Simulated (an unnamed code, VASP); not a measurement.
## Sb3P2: VASP beside the unnamed code

```
Sb P
1.0
     1.95367    1.12795    9.05625
    -1.95367    1.12795    9.05625
     0.00000   -2.25590    9.05625
Sb P
3 2
Direct
  0.00000 0.00000 0.00000
  0.20950 0.20950 0.20950
  0.79050 0.79050 0.79050
  0.40000 0.40000 0.40000
  0.60000 0.60000 0.60000
```

Alike in both runs: task relaxation of cell and atoms; functional PBE; k mesh 6 × 6 × 6; occupations gaussian, width 0.1 eV; no spin polarisation.

|  | VASP | unnamed code |
| --- | --- | --- |
| version | VASP 6.6.1 | unnamed code |
| potentials or method | VASP PAW PBE potentials, release 64 (Sb, P) | scalar-relativistic, plane waves, PAW |
| plane-wave cutoff (eV) | 600 | 420 |
| valence electrons in the cell | 25 | 55 |

```csv
,VASP,unnamed code,unnamed code less VASP
"gap on the k mesh at the Fermi level, each at its own relaxed structure (eV)",none,none,-
relaxed volume (Å³/atom),23.70,23.71,+0.010
relaxed length of the cell vector where the two differ most in proportion (Å),8.698,8.712,+0.0137
```

A gap of «none» marks a metal or a gap that the smearing closes. VASP's potentials hold 25 valence electrons a cell and the unnamed code's 55, so a difference there can come from the potentials and not from the codes.

Neither program's run includes spin-orbit coupling.

How long it took:

|  | VASP | unnamed code |
| --- | --- | --- |
| wall time | not given | 129 s |
| run on | 1 core | 1 thread |
| processor | Intel Xeon Platinum 8559C (Emerald Rapids) | Arm Neoverse N1 |
| launch command | `mpirun -np 1 vasp_std > vasp.out` | `dft run input.yaml --threads 1 --pin off --max-ram 2560MiB --backend cpu --events-out ev --progress --plain --runs-dir out` |

Each run was timed once on a host shared with other jobs, which can slow it. The unnamed code's time covers its whole relaxation, of 9 steps. The unnamed code was a development build.
